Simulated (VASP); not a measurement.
# MgS (R-3m) in VASP: notebook

MgS is run at these levels: LDA; tasks: relaxation of the atoms, single point.

Everything below comes from runs of VASP 6.6.1. Logs are shortened: lines on timing, memory, paths and dates and some standing lists are left out, and cuts for length are marked.

### Step 1. The cell of the first run

The structure is trigonal, space group R-3m (No. 166). The conventional cell has a = 3.664 Å, b = 3.664 Å, c = 8.836 Å, α = 90.00°, β = 90.00°, γ = 120.00°. Mg (site symmetry -3m) has 6 S at 2.58 Å within 3.4 Å. S (site symmetry -3m) has 6 Mg at 2.58 Å within 3.4 Å.

### Step 2. Relaxation of the atoms, LDA (strained cell)

INCAR

```
SYSTEM = MgS
ALGO = Normal
EDIFF = 1E-7
EDIFFG = -0.002
ENCUT = 520
GGA_COMPAT = .FALSE.
IBRION = 2
ISIF = 2
ISMEAR = 0
LASPH = .TRUE.
LCHARG = .FALSE.
LREAL = .FALSE.
LWAVE = .FALSE.
NELM = 120
NELMIN = 4
NSW = 60
PREC = Accurate
SIGMA = 0.02
```

KPOINTS

```
k-points
0
G
  6 6 6
  0 0 0
```

POSCAR

```
MgS
1.0
   -0.0267822529      2.5640583332      2.5640583332
    2.5640583332     -0.0267822529      2.5640583332
    2.5640583332      2.5640583332     -0.0267822529
Mg S
1 1
Direct
    0.0000000000      0.0000000000      0.0000000000
    0.5000000000      0.5000000000      0.5000000000
```

Potentials or basis: VASP PAW LDA potentials, release 64 (Mg, S).

On the command line:

```console
cat potpaw_LDA.64/Mg/POTCAR potpaw_LDA.64/S/POTCAR > POTCAR
mpirun -np 1 vasp_std > vasp.out
```

OUTCAR:

```text
SYSTEM = MgS
   EDIFF = 1E-7
   EDIFFG = -0.002
   ENCUT = 520
   IBRION = 2
   ISIF = 2
   ISMEAR = 0
   LASPH = .TRUE.
   LREAL = .FALSE.
   NELM = 120
   NELMIN = 4
   NSW = 60
   PREC = Accurate

 ion  position               nearest neighbor table
   1  0.000  0.000  0.000-   2 2.58   2 2.58   2 2.58   2 2.58   2 2.58   2 2.58
   2  0.500  0.500  0.500-   1 2.58   1 2.58   1 2.58   1 2.58   1 2.58   1 2.58

  LATTYP: Found a trigonal (rhomboedric) cell.
 ALAT       =     3.6262249739
 COS(alpha) =     0.4895280366

  Lattice vectors:

 A1 = (  -0.0267822529,   2.5640583332,   2.5640583332)
 A2 = (   2.5640583332,  -0.0267822529,   2.5640583332)
 A3 = (   2.5640583332,   2.5640583332,  -0.0267822529)

Analysis of symmetry for initial positions (statically):
=====================================================================
 Subroutine PRICEL returns:
 Original cell was already a primitive cell.

 Routine SETGRP: Setting up the symmetry group for a
 trigonal (rhombohedral) supercell.

 Subroutine GETGRP returns: Found 12 space group operations
 (whereof 12 operations were pure point group operations)
 out of a pool of 12 trial point group operations.

The static configuration has the point symmetry D_3d.

Analysis of symmetry for dynamics (positions and initial velocities):
=====================================================================
 Subroutine PRICEL returns:
 Original cell was already a primitive cell.

 Routine SETGRP: Setting up the symmetry group for a
 trigonal (rhombohedral) supercell.

 Subroutine GETGRP returns: Found 12 space group operations
 (whereof 12 operations were pure point group operations)
 out of a pool of 12 trial point group operations.

The dynamic configuration has the point symmetry D_3d.

 Subroutine INISYM returns: Found 12 space group operations
 (whereof 12 operations are pure point group operations),
 and found     1 'primitive' translations

----------------------------------------------------------------------------------------

                                     Primitive cell

  volume of cell :      34.2425

  direct lattice vectors                    reciprocal lattice vectors
    -0.026782253  2.564058333  2.564058333    -0.191974365  0.194000753  0.194000753
     2.564058333 -0.026782253  2.564058333     0.194000753 -0.191974365  0.194000753
     2.564058333  2.564058333 -0.026782253     0.194000753  0.194000753 -0.191974365

  length of vectors
     3.626224974  3.626224974  3.626224974     0.334853313  0.334853313  0.334853313

  position of ions in fractional coordinates (direct lattice)
     0.000000000  0.000000000  0.000000000
     0.500000000  0.500000000  0.500000000

  ion indices of the primitive-cell ions
   primitive index   ion index
                 1           1
                 2           2

----------------------------------------------------------------------------------------

 KPOINTS: k-points

Automatic generation of k-mesh.
 Grid dimensions read from file:
 generate k-points for:    6    6    6

 Generating k-lattice:

  Cartesian coordinates                     Fractional coordinates (reciprocal lattice)
    -0.031995727  0.032333459  0.032333459     0.166666667  0.000000000  0.000000000
     0.032333459 -0.031995727  0.032333459     0.000000000  0.166666667  0.000000000
     0.032333459  0.032333459 -0.031995727     0.000000000  0.000000000  0.166666667

  Length of vectors
     0.055808885  0.055808885  0.055808885

  Shift w.r.t. Gamma in fractional coordinates (k-lattice)
     0.000000000  0.000000000  0.000000000

 Subroutine IBZKPT returns following result:
 ===========================================

 Found     32 irreducible k-points:

 Following reciprocal coordinates:
            Coordinates               Weight
  0.000000  0.000000  0.000000      1.000000
  0.166667  0.000000  0.000000      6.000000
  0.333333  0.000000  0.000000      6.000000
  0.500000  0.000000  0.000000      3.000000
  0.166667  0.166667  0.000000      6.000000
  0.333333  0.166667 -0.000000     12.000000
[... 16 lines left out ...]
  0.500000  0.500000  0.166667      6.000000
 -0.333333  0.500000  0.166667     12.000000
 [... further k-points ...]
   k-points           NKPTS =     32   k-points in BZ     NKDIM =     32   number of bands    NBANDS=      8
   number of dos      NEDOS =    301   number of ions     NIONS =      2
   total plane-waves  NPLWV =  21952
   dimension x,y,z NGX =    28 NGY =   28 NGZ =   28
   dimension x,y,z NGXF=    56 NGYF=   56 NGZF=   56
   ions per type =               1   1
   NGX,Y,Z   is equivalent  to a cutoff of  12.84, 12.84, 12.84 a.u.
   NGXF,Y,Z  is equivalent  to a cutoff of  25.67, 25.67, 25.67 a.u.
 SYSTEM =  MgS
   PREC   = accura    normal or accurate (medium, high low for compatibility)
   ISTART =      0    job   : 0-new  1-cont  2-samecut
   ICHARG =      2    charge: 1-file 2-atom 10-const
   ISPIN  =      1    spin polarized calculation?
   LNONCOLLINEAR =      F non collinear calculations
   LSORBIT =      F    spin-orbit coupling
   LASPH  =      T    aspherical Exc in radial PAW
   ENCUT  =  520.0 eV  38.22 Ry    6.18 a.u.   6.74  6.74  6.74*2*pi/ulx,y,z
   NELM   =    120;   NELMIN=  4; NELMDL= -5     # of ELM steps
   EDIFF  = 0.1E-06   stopping-criterion for ELM
   LREAL  =      F    real-space projection
   EDIFFG = -.2E-02   stopping-criterion for IOM
   NSW    =     60    number of steps for IOM
   IBRION =      2    ionic relax: 0-MD 1-quasi-New 2-CG
   NFREE  =      1    steps in history (QN), initial steepest desc. (CG)
   ISIF   =      2    stress and relaxation
   ISYM   =      2    0-nonsym 1-usesym 2-fastsym
   POTIM  = 0.5000    time-step for ionic-motion
   TEBEG  =    0.0;   TEEND  =   0.0 temperature during run
   PSTRESS=    0.0 pullay stress
   NELECT =       8.0000    total number of electrons
   NUPDOWN=      -1.0000    fix difference up-down
   EMIN   =  10.00;   EMAX   =-10.00  energy-range for DOS
   EFERMI =   0.00;   METHOD = LEGACY
   ISMEAR =     0;   SIGMA  =   0.02  broadening in eV -4-tet -1-fermi 0-gaus
   EFERMI_NEDOS =   21; number of points for ismear=-14 and -15
   IALGO  =     38    algorithm
   IMIX   =      4    mixing-type and parameters
     AMIX     =   0.40;   BMIX     =  1.00
     AMIX_MAG =   1.60;   BMIX_MAG =  1.00
  volume/ion in A,a.u.               =      17.12       115.54
  Fermi-wavevector in a.u.,A,eV,Ry     =   1.008285  1.905381 13.832195  1.016638
  Thomas-Fermi vector in A             =   2.141142
   LORBIT       =      0    0 simple, 1 ext, 2 COOP (PROOUT), +10 PAW based schemes
   GGA     = CA    functional components
   LHFCALC =     F    Hartree Fock is set to
   AEXX    =    0.0000 exact exchange contribution
   IVDW    =     0    specifies the selected vdW correction
   LEPSILON=     F    determine dielectric tensor
   LRPA    =     F    only Hartree local field effects (RPA)
 conjugate gradient relaxation of ions
 non-spin polarized calculation
 Gauss-broadening in eV      SIGMA  =   0.02
  energy-cutoff  :      520.00
  volume of cell :       34.24
 maximum number of plane-waves:       941
   NGX = 13   NGY = 13   NGZ = 13

 number of electron       7.9999999 magnetization

 Free energy of the ion-electron system (eV)
  ---------------------------------------------------
  ext. energy  EPLUGINS =         0.00000000
  ---------------------------------------------------
  free energy    TOTEN  =        -9.58322958 eV

  energy without entropy =       -9.58322958  energy(sigma->0) =       -9.58322958

 E-fermi :   4.0464     XC(G=0): -10.1036

 val. band max:        3.9370311601   @ k =   0.0000   0.0000   0.0000
 cond. band min:       6.4514176137   @ k =   0.5000   0.5000   0.0000
 fundamental gap:      2.5143864536
 Fermi energy:         4.0463549061

 k-point     1 :       0.0000    0.0000    0.0000
  band No.  band energies     occupation
      1      -8.9640      2.00000
      2       3.7929      2.00000
      3       3.7929      2.00000
      4       3.9370      2.00000
      5       7.5497      0.00000
      6      11.5677      0.00000
      7      11.5677      0.00000
      8      11.8446      0.00000

 k-point     2 :       0.1667    0.0000    0.0000
  band No.  band energies     occupation
      1      -8.6864      2.00000
      2       2.1096      2.00000
      3       3.6218      2.00000
      4       3.7368      2.00000
      5       8.6455      0.00000
      6      11.3676      0.00000
      7      11.8742      0.00000
      8      12.0578      0.00000

 k-point     3 :       0.3333    0.0000    0.0000
  band No.  band energies     occupation
      1      -8.0096      2.00000
      2      -0.1953      2.00000
      3       3.3275      2.00000
      4       3.4190      2.00000
      5       8.5372      0.00000
      6      11.0254      0.00000
      7      11.1574      0.00000
      8      13.2104      0.00000

 k-point     4 :       0.5000    0.0000    0.0000
  band No.  band energies     occupation
      1      -7.5696      2.00000
      2      -1.2368      2.00000
      3       3.1987      2.00000
      4       3.2797      2.00000
      5       8.2912      0.00000
      6      10.5859      0.00000
      7      10.7282      0.00000
      8      13.9959      0.00000

 k-point     5 :       0.1667    0.1667    0.0000
  band No.  band energies     occupation
      1      -8.5928      2.00000
      2       2.2460      2.00000
      3       3.2191      2.00000
      4       3.3333      2.00000
      5       9.1774      0.00000
      6      10.1763      0.00000
      7      11.6445      0.00000
      8      12.7762      0.00000
[... 177 lines left out ...]
 k-point    22 :      -0.1667    0.3333    0.1667
  band No.  band energies     occupation
      1      -7.5427      2.00000
      2      -0.0167      2.00000
      3       1.5063      2.00000
      4       2.5531      2.00000
      5       9.0535      0.00000
      6      10.3620      0.00000
      7      11.1698      0.00000
      8      13.6761      0.00000

 k-point    23 :       0.5000    0.5000    0.1667
  band No.  band energies     occupation
      1      -7.2609      2.00000
      2      -0.2597      2.00000
      3       1.4338      2.00000
      4       2.2348      2.00000
      5       7.3147      0.00000
      6       9.3733      0.00000
      7      13.7610      0.00000
      8      13.9812      0.00000

 k-point    24 :      -0.3333    0.5000    0.1667
  band No.  band energies     occupation
      1      -7.1155      2.00000
      2      -0.1049      2.00000
      3       1.1107      2.00000
      4       1.5034      2.00000
      5       8.1479      0.00000
      6       9.9237      0.00000
      7      12.9212      0.00000
      8      13.6510      0.00000

 [... further k-points ...]

------------------------ aborting loop because EDIFF is reached ----------------------------------------

  FORCE on cell =-STRESS in cart. coord.  units (eV):
  Direction    XX          YY          ZZ          XY          YZ          ZX
  --------------------------------------------------------------------------------------
  -------------------------------------------------------------------------------------
  Total       -0.3754545     -0.3754545     -0.3754545      0.1228456      0.1228456      0.1228456
  in kB      -17.5672079    -17.5672079    -17.5672079      5.7478422      5.7478422      5.7478422
  external PRESSURE =     -17.5672079 kB  Pullay stress =       0.0000000 kB

 VOLUME and BASIS-vectors are now :
 -----------------------------------------------------------------------------
  energy-cutoff  :      520.00
  volume of cell :       34.24
      direct lattice vectors                 reciprocal lattice vectors
    -0.026782253  2.564058333  2.564058333    -0.191974365  0.194000753  0.194000753
     2.564058333 -0.026782253  2.564058333     0.194000753 -0.191974365  0.194000753
     2.564058333  2.564058333 -0.026782253     0.194000753  0.194000753 -0.191974365

 POSITION                                       TOTAL-FORCE (eV/Angst)
 -----------------------------------------------------------------------------------
      0.00000      0.00000      0.00000        -0.000000      0.000000     -0.000000
      2.55067      2.55067      2.55067         0.000000     -0.000000      0.000000
 -----------------------------------------------------------------------------------
    total drift:                                0.000000      0.000000      0.000000

  FREE ENERGIE OF THE ION-ELECTRON SYSTEM (eV)
  ---------------------------------------------------
  free  energy   TOTEN  =        -9.5832295824 eV

  energy  without entropy=       -9.5832295824  energy(sigma->0) =       -9.58322958

 reached required accuracy - stopping structural energy minimisation
```

It took 9.6 s on 1 thread of Intel Xeon 8481C, shared host; peak memory 0.14 GiB.

Results:

```
Free energy             : -9.5832 eV
Pressure after relaxing : -1.8 GPa
Band gap on the k mesh  : 2.51 eV (least direct gap 3.61 eV)
```

Final structure:
```
Mg S
1.0
    -0.02678    2.56406    2.56406
     2.56406   -0.02678    2.56406
     2.56406    2.56406   -0.02678
Mg S
1 1
Direct
  0.00000 0.00000 0.00000
  0.50000 0.50000 0.50000
```

Caveat: the cell differs from its parent crystal (strained cell).

### Step 3. Single point, LDA

INCAR

```
SYSTEM = MgS
PREC = Accurate ; ENCUT = 600
EDIFF = 1E-6 ; ISMEAR = 0
SIGMA = 0.01 ; LREAL = .FALSE.
LASPH = .TRUE. ; NELM = 120
ALGO = Normal ; ISIF = 2
LWAVE = .FALSE. ; LCHARG = .FALSE.
NBANDS = 11 ; GGA_COMPAT = .FALSE.
```

KPOINTS

```
Automatic mesh
0
G
  6 6 6
  0 0 0
```

POSCAR is that of step 2.

Potentials or basis: VASP PAW LDA potentials, release 64 (Mg, S).

On the command line:

```console
cat potpaw_LDA.64/Mg/POTCAR potpaw_LDA.64/S/POTCAR > POTCAR
mpirun -np 1 vasp_std > vasp.out
```

Wall time 16 s (1 thread of Intel Xeon 8481C, shared host); peak memory 0.15 GiB.

Results (log left out):

```
Free energy            : -9.5836 eV
Pressure               : -1.7 GPa
Band gap on the k mesh : 2.51 eV (least direct gap 3.61 eV)
```

Stress tensor (GPa, compression positive):
```
-1.74  0.57  0.57
 0.57 -1.74  0.57
 0.57  0.57 -1.74
```

Levels at points of the mesh, in eV from the valence-band top:
```tsv
k point	band 2	band 3	band 4	band 5	band 6	band 7
(0.00, 0.00, 0.00)	-0.14	-0.14	0.00	3.61	7.63	7.63
(0.50, 0.00, 0.00)	-5.17	-0.74	-0.66	4.35	6.65	6.79
(0.50, 0.50, 0.00)	-4.50	-1.94	-1.80	2.51	4.07	11.95
(0.50, 0.50, 0.50)	-5.10	-0.80	-0.80	4.21	6.55	6.55
```
